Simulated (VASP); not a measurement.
# SiNi (Pmmn) in VASP: further runs

The runs below take SiNi through single point, with PBE.

Program: VASP 6.6.1. These are calculated values, not measurements. Logs are shortened: lines on timing, memory, paths and dates and some standing lists are left out, and cuts for length are marked.

## (1) The cell of the first run

It takes space group Pmmn (No. 59, orthorhombic). Conventional cell: a = 3.027 Å, b = 3.273 Å, c = 4.698 Å, α = 90.00°, β = 90.00°, γ = 90.00°. Si (site symmetry mm2) has 6 Ni at 2.34 to 2.40 Å and 6 Si at 2.68 to 3.03 Å within 3.1 Å. Within 3.1 Å of Ni (site symmetry mm2) lie 6 Si at 2.34 to 2.40 Å and 6 Ni at 2.67 to 3.03 Å.

## (2) Single point, PBE, collinear spin, ferromagnetic start

Contents of INCAR:

```
SYSTEM = SiNi
ALGO = Normal ; EDIFF = 1E-6
ENCUT = 690 ; GGA = PE
GGA_COMPAT = .False. ; ISIF = 2
ISMEAR = 0 ; ISPIN = 2
LASPH = .True. ; LCHARG = .True.
LELF = .True. ; LMAXMIX = 4
LORBIT = 11 ; LREAL = .False.
LVHAR = .True. ; LWAVE = .False.
MAGMOM = 0 0 2 2 ; NBANDS = 34
NELM = 200 ; PREC = Accurate
SIGMA = 0.1
```

Contents of KPOINTS:

```
k-points
0
Gamma
  6 6 4
  0 0 0
```

Contents of POSCAR:

```
SiNi
1.0
    3.0266200000      0.0000000000      0.0000000000
    0.0000000000      3.2735000000      0.0000000000
    0.0000000000      0.0000000000      4.6977600000
Si Ni
2 2
Direct
    0.5000000000      0.5000000000      0.8423000000
    0.0000000000      0.0000000000      0.1577000000
    0.5000000000      0.5000000000      0.3442200000
    0.0000000000      0.0000000000      0.6557800000
```

Potentials or basis: VASP PAW PBE potentials, release 64 (Si, Ni_sv_GW).

Command:

```bash
> cat potpaw_PBE.64/Si/POTCAR potpaw_PBE.64/Ni_sv_GW/POTCAR > POTCAR
> mpirun -np 1 vasp_std > vasp.out
```

OUTCAR:

```text
SYSTEM = SiNi
   EDIFF = 1E-6
   ENCUT = 690
   GGA = PE
   ISIF = 2
   ISMEAR = 0
   ISPIN = 2
   LASPH = .True.
   LORBIT = 11
   LREAL = .False.
   NELM = 200
   PREC = Accurate

 ion  position               nearest neighbor table
   1  0.500  0.500  0.842-   3 2.34   3 2.36   4 2.40   4 2.40   4 2.40   4 2.40   2 2.68   2 2.68
                             2 2.68   2 2.68
   2  0.000  0.000  0.158-   4 2.34   4 2.36   3 2.40   3 2.40   3 2.40   3 2.40   1 2.68   1 2.68
                             1 2.68   1 2.68
   3  0.500  0.500  0.344-   1 2.34   1 2.36   2 2.40   2 2.40   2 2.40   2 2.40
   4  0.000  0.000  0.656-   2 2.34   2 2.36   1 2.40   1 2.40   1 2.40   1 2.40

  LATTYP: Found a simple orthorhombic cell.
 ALAT       =     3.0266200000
 B/A-ratio  =     1.0815695396
 C/A-ratio  =     1.5521472798

  Lattice vectors:

 A1 = (   3.0266200000,   0.0000000000,   0.0000000000)
 A2 = (   0.0000000000,   3.2735000000,   0.0000000000)
 A3 = (   0.0000000000,   0.0000000000,   4.6977600000)

Analysis of symmetry for initial positions (statically):
=====================================================================
 Subroutine PRICEL returns:
 Original cell was already a primitive cell.

 Routine SETGRP: Setting up the symmetry group for a
 simple orthorhombic supercell.

 Subroutine GETGRP returns: Found  8 space group operations
 (whereof  4 operations were pure point group operations)
 out of a pool of  8 trial point group operations.

The static configuration has the point symmetry C_2v.
 The point group associated with its full space group is D_2h.

Analysis of symmetry for dynamics (positions and initial velocities):
=====================================================================
 Subroutine PRICEL returns:
 Original cell was already a primitive cell.

 Routine SETGRP: Setting up the symmetry group for a
 simple orthorhombic supercell.

 Subroutine GETGRP returns: Found  8 space group operations
 (whereof  4 operations were pure point group operations)
 out of a pool of  8 trial point group operations.

The dynamic configuration has the point symmetry C_2v.
 The point group associated with its full space group is D_2h.

Analysis of structural, dynamic, and magnetic symmetry:
=====================================================================
 Subroutine PRICEL returns:
 Original cell was already a primitive cell.

 Routine SETGRP: Setting up the symmetry group for a
 simple orthorhombic supercell.

 Subroutine GETGRP returns: Found  8 space group operations
 (whereof  4 operations were pure point group operations)
 out of a pool of  8 trial point group operations.

The overall configuration has the point symmetry C_2v.
 The point group associated with its full space group is D_2h.

 Subroutine INISYM returns: Found  8 space group operations
 (whereof  4 operations are pure point group operations),
 and found     1 'primitive' translations

----------------------------------------------------------------------------------------

                                     Primitive cell

  volume of cell :      46.5437

  direct lattice vectors                    reciprocal lattice vectors
     3.026620000  0.000000000  0.000000000     0.330401570  0.000000000  0.000000000
     0.000000000  3.273500000  0.000000000     0.000000000  0.305483428  0.000000000
     0.000000000  0.000000000  4.697760000     0.000000000  0.000000000  0.212867409

  length of vectors
     3.026620000  3.273500000  4.697760000     0.330401570  0.305483428  0.212867409

  position of ions in fractional coordinates (direct lattice)
     0.500000000  0.500000000  0.842300000
     0.000000000  0.000000000  0.157700000
     0.500000000  0.500000000  0.344220000
     0.000000000  0.000000000  0.655780000

  ion indices of the primitive-cell ions
   primitive index   ion index
                 1           1
                 2           2
                 3           3
                 4           4

[... 30 lines left out ...]
  0.333333  0.000000  0.000000      2.000000
  0.500000  0.000000  0.000000      1.000000
  0.000000  0.166667  0.000000      2.000000
  0.166667  0.166667  0.000000      4.000000
[... 16 lines left out ...]
  0.333333  0.166667  0.250000      8.000000
  0.500000  0.166667  0.250000      4.000000
 [... further k-points ...]
   k-points           NKPTS =     48   k-points in BZ     NKDIM =     48   number of bands    NBANDS=     34
   number of dos      NEDOS =    301   number of ions     NIONS =      4
   total plane-waves  NPLWV =  31360
   dimension x,y,z NGX =    28 NGY =   28 NGZ =   40
   dimension x,y,z NGXF=    56 NGYF=   56 NGZF=   80
   ions per type =               2   2
   NGX,Y,Z   is equivalent  to a cutoff of  15.38, 14.22, 14.16 a.u.
   NGXF,Y,Z  is equivalent  to a cutoff of  30.76, 28.44, 28.31 a.u.
 SYSTEM =  SiNi
   PREC   = accura    normal or accurate (medium, high low for compatibility)
   ISTART =      0    job   : 0-new  1-cont  2-samecut
   ICHARG =      2    charge: 1-file 2-atom 10-const
   ISPIN  =      2    spin polarized calculation?
   LNONCOLLINEAR =      F non collinear calculations
   LSORBIT =      F    spin-orbit coupling
   LASPH  =      T    aspherical Exc in radial PAW
   ENCUT  =  690.0 eV  50.71 Ry    7.12 a.u.   6.48  7.01 10.06*2*pi/ulx,y,z
   NELM   =    200;   NELMIN=  2; NELMDL= -5     # of ELM steps
   EDIFF  = 0.1E-05   stopping-criterion for ELM
   LREAL  =      F    real-space projection
   EDIFFG = 0.1E-04   stopping-criterion for IOM
   NSW    =      0    number of steps for IOM
   IBRION =     -1    ionic relax: 0-MD 1-quasi-New 2-CG
   NFREE  =      0    steps in history (QN), initial steepest desc. (CG)
   ISIF   =      2    stress and relaxation
   ISYM   =      2    0-nonsym 1-usesym 2-fastsym
   POTIM  = 0.5000    time-step for ionic-motion
   TEBEG  =    0.0;   TEEND  =   0.0 temperature during run
   PSTRESS=    0.0 pullay stress
   NELECT =      44.0000    total number of electrons
   NUPDOWN=      -1.0000    fix difference up-down
   EMIN   =  10.00;   EMAX   =-10.00  energy-range for DOS
   EFERMI =   0.00;   METHOD = LEGACY
   ISMEAR =     0;   SIGMA  =   0.10  broadening in eV -4-tet -1-fermi 0-gaus
   EFERMI_NEDOS =   21; number of points for ismear=-14 and -15
   IALGO  =     38    algorithm
   IMIX   =      4    mixing-type and parameters
     AMIX     =   0.40;   BMIX     =  1.00
     AMIX_MAG =   1.60;   BMIX_MAG =  1.00
  volume/ion in A,a.u.               =      11.64        78.52
  Fermi-wavevector in a.u.,A,eV,Ry     =   1.606714  3.036250 35.123866  2.581531
  Thomas-Fermi vector in A             =   2.702858
   LORBIT       =     11    0 simple, 1 ext, 2 COOP (PROOUT), +10 PAW based schemes
   GGA     = PE    functional components
   LHFCALC =     F    Hartree Fock is set to
   AEXX    =    0.0000 exact exchange contribution
   IVDW    =     0    specifies the selected vdW correction
   LEPSILON=     F    determine dielectric tensor
   LRPA    =     F    only Hartree local field effects (RPA)
 spin polarized calculation
 Gauss-broadening in eV      SIGMA  =   0.10
  energy-cutoff  :      690.00
  volume of cell :       46.54
 maximum number of plane-waves:      1938
 NGX is ok and might be reduce to    28

 number of electron      43.9999994 magnetization      -0.0014827

 number of electron      43.9999994 magnetization       0.0001367

 Free energy of the ion-electron system (eV)
  ---------------------------------------------------
  ext. energy  EPLUGINS =         0.00000000
  ---------------------------------------------------
  free energy    TOTEN  =       -25.50216037 eV

  energy without entropy =      -25.49644583  energy(sigma->0) =      -25.49930310

 E-fermi :  10.4732     XC(G=0): -12.7443

 val. band max:       10.4613918622   @ k =   0.5000   0.3333   0.5000
 cond. band min:      10.4770403351   @ k =   0.3333   0.3333   0.0000
 fundamental gap:      0.0156484729
 Fermi energy:        10.4732153517

 spin component 1

 k-point     1 :       0.0000    0.0000    0.0000
  band No.  band energies     occupation
      1     -93.4175      1.00000
      2     -93.4086      1.00000
      3     -53.9369      1.00000
      4     -53.9113      1.00000
      5     -53.8106      1.00000
      6     -53.7755      1.00000
[... 877 lines left out ...]
     33      22.5202      0.00000
     34      22.5204      0.00000

 [... further k-points ...]

 spin component 2

 k-point     1 :       0.0000    0.0000    0.0000
  band No.  band energies     occupation
      1     -93.4174      1.00000
      2     -93.4085      1.00000
      3     -53.9368      1.00000
      4     -53.9112      1.00000
      5     -53.8106      1.00000
      6     -53.7755      1.00000
[... 877 lines left out ...]
     33      22.5202      0.00000
     34      22.5203      0.00000

 [... further k-points ...]

------------------------ aborting loop because EDIFF is reached ----------------------------------------

  FORCE on cell =-STRESS in cart. coord.  units (eV):
  Direction    XX          YY          ZZ          XY          YZ          ZX
  --------------------------------------------------------------------------------------
  -------------------------------------------------------------------------------------
  Total        0.2321364     -0.3225625      0.1724771      0.0000000      0.0000000      0.0000000
  in kB        7.9908447    -11.1035881      5.9371912      0.0000000      0.0000000      0.0000000
  external PRESSURE =       0.9414826 kB  Pullay stress =       0.0000000 kB

 VOLUME and BASIS-vectors are now :
 -----------------------------------------------------------------------------
  energy-cutoff  :      690.00
  volume of cell :       46.54
      direct lattice vectors                 reciprocal lattice vectors
     3.026620000  0.000000000  0.000000000     0.330401570  0.000000000  0.000000000
     0.000000000  3.273500000  0.000000000     0.000000000  0.305483428  0.000000000
     0.000000000  0.000000000  4.697760000     0.000000000  0.000000000  0.212867409

 POSITION                                       TOTAL-FORCE (eV/Angst)
 -----------------------------------------------------------------------------------
      1.51331      1.63675      3.95692         0.000000      0.000000      0.133061
      0.00000      0.00000      0.74084         0.000000      0.000000     -0.133061
      1.51331      1.63675      1.61706         0.000000      0.000000     -0.136143
      0.00000      0.00000      3.08070         0.000000      0.000000      0.136143
 -----------------------------------------------------------------------------------
    total drift:                                0.000000      0.000000     -0.000000

  FREE ENERGIE OF THE ION-ELECTRON SYSTEM (eV)
  ---------------------------------------------------
  free  energy   TOTEN  =       -25.5021603732 eV

  energy  without entropy=      -25.4964458284  energy(sigma->0) =      -25.49930310

 total charge

# of ion       s       p       d       f       tot
--------------------------------------------------
    1        0.747   0.855   0.000   0.000   1.602
    2        0.747   0.855   0.000   0.000   1.602
    3        2.223   6.349   7.891   0.004  16.468
    4        2.223   6.349   7.891   0.004  16.468
--------------------------------------------------
tot          5.940  14.409  15.782   0.007  36.138

 magnetization (x)

# of ion       s       p       d       f       tot
--------------------------------------------------
    1       -0.000  -0.000   0.000   0.000  -0.000
    2       -0.000  -0.000   0.000   0.000  -0.000
    3        0.000   0.000   0.000  -0.000   0.000
    4        0.000   0.000   0.000  -0.000   0.000
--------------------------------------------------
tot          0.000  -0.000   0.000  -0.000   0.000
```

It took 4.5 min on 1 thread of Intel Xeon Platinum 8259CL at 2.50GHz (Skylake/Cascade Lake), shared host; peak memory 0.33 GiB.

Results:

```yaml
Free_energy: -25.5022 eV
Pressure: 0.1 GPa
Largest_force: 0.136 eV/Å
Band_gap_on_the_k_mesh: zero (filled and empty bands overlap)
Net_moment: 0.00 μB per cell
Valence_electrons_inside_the_program's_atomic_spheres: Si 1.60; Ni 16.47
```

Forces on the atoms (eV/Å):
```
Si   0.000  0.000  0.133
Si   0.000  0.000 -0.133
Ni   0.000  0.000 -0.136
Ni   0.000  0.000  0.136
```

Caveat: the moments typed at the start vanished in this run.

## (3) Single point, PBE

Contents of INCAR:

```
SYSTEM = SiNi
  PREC = Accurate
  ENCUT = 690
  EDIFF = 1E-6
  ISMEAR = 0
  SIGMA = 0.1
  LREAL = .False.
  LASPH = .True.
  NELM = 120
  ALGO = Normal
  ISIF = 2
  LWAVE = .False.
  LCHARG = .True.
  GGA = PE
  LELF = .True.
  LVHAR = .True.
  NBANDS = 30
  GGA_COMPAT = .False.
```

Contents of KPOINTS:

```
regular mesh
0
Gamma
  12 10 8
  0 0 0
```

POSCAR is that of step 2.

Potentials or basis: VASP PAW PBE potentials, release 64 (Si, Ni_sv_GW).

Command:

```bash
> cat potpaw_PBE.64/Si/POTCAR potpaw_PBE.64/Ni_sv_GW/POTCAR > POTCAR
> mpirun -np 1 vasp_std > vasp.out
```

Wall time 7.8 min (1 thread of Intel Xeon Platinum 8259CL at 2.50GHz (Skylake/Cascade Lake), shared host); peak memory 0.53 GiB.

The run converged. Its results:

```
Free energy            : -25.5013 eV
Pressure               : 0.5 GPa
Largest force          : 0.129 eV/Å
Band gap on the k mesh : zero (bands 22 and 23 overlap by 2.34 eV)
```

Forces on the atoms (eV/Å):
```
Si   0.000  0.000  0.104
Si   0.000  0.000 -0.104
Ni   0.000  0.000 -0.129
Ni   0.000  0.000  0.129
```

Stress tensor (GPa, compression positive):
```
-0.29  0.00  0.00
 0.00  0.81  0.00
 0.00  0.00  1.07
```

Levels at points of the mesh, in eV from the Fermi level:
| k point | band 20 | band 21 | band 22 | band 23 | band 24 | band 25 |
| --- | --- | --- | --- | --- | --- | --- |
| (0.00, 0.00, 0.00) | -1.93 | -1.92 | -1.08 | 0.75 | 2.95 | 5.09 |
| (0.50, 0.00, 0.00) | -2.45 | -1.62 | -1.62 | 1.66 | 1.66 | 3.51 |
| (0.00, 0.50, 0.00) | -2.20 | -2.04 | -2.04 | 1.24 | 1.24 | 4.58 |
| (0.50, 0.50, 0.00) | -1.96 | -1.61 | -1.61 | 1.50 | 1.50 | 2.02 |
| (0.00, 0.00, 0.50) | -1.98 | 1.28 | 1.90 | 2.19 | 2.53 | 2.57 |
| (0.50, 0.00, 0.50) | -2.10 | -1.45 | -1.45 | 3.76 | 3.76 | 5.31 |
| (0.00, 0.50, 0.50) | -1.96 | -1.90 | -1.90 | 4.99 | 4.99 | 5.28 |
| (0.50, 0.50, 0.50) | -1.98 | -1.56 | -1.56 | -0.35 | -0.35 | 0.96 |
